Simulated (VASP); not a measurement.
## Ru2Rh: single point with r2SCAN

Ru2Rh:

```xyz
6
Lattice="0.0000 3.3359 3.3359 3.3359 0.0000 3.3359 3.3359 3.3359 0.0000" Properties=species:S:1:pos:R:3 pbc="T T T"
Ru    4.1699    4.1699    4.1699
Ru    4.1699    2.5019    2.5019
Ru    2.5019    2.5019    4.1699
Ru    2.5019    4.1699    2.5019
Rh    0.0000    0.0000    0.0000
Rh    1.6680    1.6680    1.6680
```

* Program: VASP 6.6.1
* Task: single point
* Functional: r2SCAN
* Potentials or basis: VASP PAW PBE potentials, release 64 (Ru_pv, Rh_pv)
* Cutoff: 550 eV
* k mesh: 7 × 7 × 7
* Occupations: methfessel-paxton, width 0.114 eV
* Spin: no spin polarisation

```json
{
  "Pressure": "65.0 GPa",
  "Band gap on the k mesh": "zero (bands 43 and 44 overlap by 1.17 eV)"
}
```

Levels at points of the mesh, in eV from the Fermi level:
```csv
k point,band 40,band 41,band 42,band 43,band 44,band 45,band 46,band 47
"(0.00, 0.00, 0.00)",-0.23,-0.23,0.71,0.71,0.71,1.38,1.38,3.85
```

Wall time 5.2 min on 1 thread of Intel(R) Xeon(R) Processor (Emerald Rapids), with other jobs on the host, peak memory 0.25 GiB.

Caveat: the cell stands under pressure; the PAW data sets were made with another functional, which shifts forces and pressure a little.
